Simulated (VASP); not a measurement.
Here is a VASP 6.6.1 calculation.

File INCAR:

```
SYSTEM = GaPH2
  ALGO = Normal
  DIPOL = 0.5 0.5 0.501
  EDIFF = 1E-6
  ENCUT = 400
  GGA = PE
  GGA_COMPAT = .FALSE.
  IDIPOL = 3
  ISIF = 2
  ISMEAR = 0
  IVDW = 12
  LASPH = .TRUE.
  LCHARG = .FALSE.
  LDIPOL = .TRUE.
  LREAL = .FALSE.
  LWAVE = .FALSE.
  NBANDS = 18
  NELM = 120
  NELMDL = -8
  PREC = Accurate
  SIGMA = 0.02
```

File KPOINTS:

```
k-points
0
G
  9 9 1
  0 0 0
```

Contents of POSCAR:

```
GaPH2
1.0
    3.8000000000      0.0000000000      0.0000000000
   -1.9000000000      3.2908965344      0.0000000000
    0.0000000000      0.0000000000     32.0000000000
Ga P H
1 1 2
Direct
    0.3333333333      0.6666666667      0.5118176570
    0.6666666667      0.3333333333      0.4886367597
    0.3333333333      0.6666666667      0.5579296116
    0.6666666667      0.3333333333      0.4465233616
```

Potentials or basis: VASP PAW PBE potentials, release 64 (Ga_d, P, H).

Run with:

```bash
$ cat potpaw_PBE.64/Ga_d/POTCAR potpaw_PBE.64/P/POTCAR potpaw_PBE.64/H/POTCAR > POTCAR
$ mpirun -np 1 vasp_std > vasp.out
```

Q: Predict the largest force.

A: 1.777 eV/Å.

Q: Predict the dispersion energy per atom.

A: -0.095 eV.

Forces on the atoms (eV/Å):
```
Ga   0.000  0.000 -0.682
P    0.000  0.000  1.124
H    0.000  0.000  1.335
H    0.000  0.000 -1.777
```

The PBE+D3(BJ) single point behind this (4 atoms in its input) took 5.4 min on one MPI rank of Intel Xeon 8481C. The host was shared, so the time is rough.
